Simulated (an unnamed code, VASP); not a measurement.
**One calculation of ScAl3F, two programs**

```
Sc Al F
1.0
     4.62002    0.00000    0.00000
    -2.31001    4.00106    0.00000
     0.00000    0.00000    8.22763
Sc Al F
1 3 1
Cartesian
  0.0000 0.0000 4.1138
  0.0000 0.0000 6.9152
  0.0000 0.0000 1.3124
  0.0000 2.6674 4.1138
  2.3100 1.3337 4.1138
```

Alike in both runs: functional PBE; k mesh 12 × 12 × 6; occupations gaussian, width 0.1 eV; no spin polarisation.

The unnamed code relaxed the structure, and its values are those at the end. VASP's run is a single point on that final structure, the one shown.

```csv
,VASP,unnamed code
version,VASP 6.6.1,unnamed code
potentials or method,"VASP PAW PBE potentials, release 64 (Sc_sv, Al, F)","scalar-relativistic, plane waves, PAW"
plane-wave cutoff (eV),520,420
valence electrons in the cell,27,27
```

|  | VASP | unnamed code | unnamed code less VASP |
| --- | --- | --- | --- |
| gap on the k mesh at the Fermi level (eV) | none | none | - |
| pressure (GPa) | 0.0 | 0.0 | +0.02 |
| rms of the force components (eV/Å) | 0.005 | 0.003 | -0.0020 |

A gap of «none» marks a metal or a gap that the smearing closes.

Cost of the runs:

|  | unnamed code | VASP |
| --- | --- | --- |
| wall time | 98 s | not given |
| run on | 1 thread | 1 core |
| processor | Intel Xeon at 2.7 GHz | virtual AMD Turin |
| launch command | `dft run input.yaml --threads 1 --pin off --max-ram 2560MiB --backend cpu --events-out ev --progress --plain --runs-dir out` | `mpirun -np 1 vasp_std > vasp.out` |

Each run was timed once on a shared host, so it is rough. The unnamed code's time covers its whole relaxation, of 4 steps. The unnamed code was a development build. These times show the scale of the cost.
